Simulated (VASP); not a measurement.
Here is a VASP 6.6.1 calculation.

The input POSCAR:

```
BeTe
1.0
    0.0000000000      2.8286228760      2.8286228760
    2.8286228760      0.0000000000      2.8286228760
    2.8286228760      2.8286228760      0.0000000000
Be Te
1 1
Direct
    0.0000000000      0.0000000000      0.0000000000
    0.2500000000      0.2500000000      0.2500000000
```

Contents of INCAR.step1:

```
SYSTEM = BeTe
PREC = Accurate
ENCUT = 660
ISMEAR = 0
SIGMA = 0.01
LREAL = .FALSE.
LASPH = .TRUE.
NELM = 120
NBANDS = 11
GGA = PE
ALGO = Normal
EDIFF = 1E-5
LWAVE = .TRUE.
LCHARG = .FALSE.
GGA_COMPAT = .FALSE.
```

Contents of INCAR.step2:

```
SYSTEM = BeTe
PREC = Accurate
ENCUT = 660
EDIFF = 1E-6
ISMEAR = 0
SIGMA = 0.01
LREAL = .FALSE.
LASPH = .TRUE.
NELM = 120
ALGO = Normal
ISIF = 2
LWAVE = .FALSE.
LCHARG = .FALSE.
METAGGA = R2SCAN
LMIXTAU = .TRUE.
NBANDS = 11
ISTART = 1
GGA_COMPAT = .FALSE.
```

KPOINTS

```
Automatic mesh
0
G
  4 4 4
  0 0 0
```

Potentials or basis: VASP PAW PBE potentials, release 64 (Be, Te).

The run is started by

```console
$ cat potpaw_PBE.64/Be/POTCAR potpaw_PBE.64/Te/POTCAR > POTCAR
$ cp INCAR.step1 INCAR
$ mpirun -np 1 vasp_std > vasp.out
$ cp INCAR.step2 INCAR
$ mpirun -np 1 vasp_std > vasp.out
```

Task: Predict the pressure.

Result: 0.6 GPa.

Task: Predict the band gap on the k mesh.

Result: 2.36 eV, indirect (least direct gap 4.02 eV).

Caveat: the k points lie up to 0.48 Å⁻¹ apart; the PAW data sets were made with another functional, which shifts forces and pressure a little; spin-orbit coupling is left out, which moves the levels of the heavy elements. A k mesh can miss the band edges.

Timing: the r2SCAN single point behind this (2 atoms in its input) needed 67 s (wall time) on one MPI rank of Intel Xeon 8259CL. The host was shared with other jobs, which can slow a run.
